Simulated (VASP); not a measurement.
GeSb4Te4: single point with PBE

Crystal: GeSb4Te4.

```
CELL_PARAMETERS angstrom
4.32998 0.00000 0.00000
-2.16499 3.74988 0.00000
0.00000 0.00000 16.23672
ATOMIC_POSITIONS crystal
Ge 0.00000 0.00000 0.00000
Sb 0.33333 0.66667 0.54410
Sb 0.66667 0.33333 0.45590
Sb 0.66667 0.33333 0.79077
Sb 0.33333 0.66667 0.20923
Te 0.33333 0.66667 0.90452
Te 0.66667 0.33333 0.09548
Te 0.00000 0.00000 0.69397
Te 0.00000 0.00000 0.30603
```

This cell differs from its parent crystal: strain +0.000 along x and y, -0.080 along z.

- Program: VASP 6.6.1
- Task: single point
- Functional: PBE
- Potentials or basis: VASP PAW PBE potentials, release 64 (Ge_d, Sb, Te)
- Cutoff: 520 eV
- k mesh: 12 × 12 × 2
- Occupations: gaussian, width 0.03 eV
- Spin: no spin polarisation
- Dipole correction: no
- Further INCAR settings: ALGO = Normal; EDIFF = 1e-06; NBANDS = 39

```json
{"Pressure": "4.7 GPa", "Largest force": "0.729 eV/Å", "Band gap on the k mesh": "zero (bands 29 and 30 overlap by 0.13 eV)"}
```

Forces in eV/Å, atoms in the order of the input:
```
Ge   0.000  0.000  0.000
Sb   0.000  0.000  0.723
Sb   0.000  0.000 -0.723
Sb   0.000  0.000  0.227
Sb   0.000  0.000 -0.227
Te   0.000  0.000  0.043
Te   0.000  0.000 -0.043
Te   0.000  0.000 -0.729
Te   0.000  0.000  0.729
```

Stress tensor (GPa, compression positive):
```
3.87 0.00 0.00
0.00 3.87 0.00
0.00 0.00 6.24
```

Levels at points of the mesh, in eV from the Fermi level:
| k point | band 27 | band 28 | band 29 | band 30 | band 31 | band 32 |
| --- | --- | --- | --- | --- | --- | --- |
| (0.00, 0.00, 0.00) | -1.29 | -1.16 | -0.17 | -0.03 | -0.03 | 0.42 |
| (0.50, 0.00, 0.00) | -1.72 | -1.02 | -0.46 | 1.02 | 1.10 | 1.19 |
| (0.00, 0.00, 0.50) | -1.35 | -1.17 | -0.20 | 0.12 | 0.12 | 0.47 |
| (0.50, 0.00, 0.50) | -1.48 | -1.48 | -0.19 | 0.25 | 0.69 | 1.56 |

It took 5.6 min on 1 thread of Intel(R) Xeon(R) Platinum 8259CL CPU @ 2.50GHz (Skylake/Cascade Lake), with other jobs on the host, peak memory 0.58 GiB.

Caveat: the cell differs from its parent crystal (strain +0.000 along x and y, -0.080 along z); the cell stands under pressure; spin-orbit coupling is left out, which moves the levels of the heavy elements.
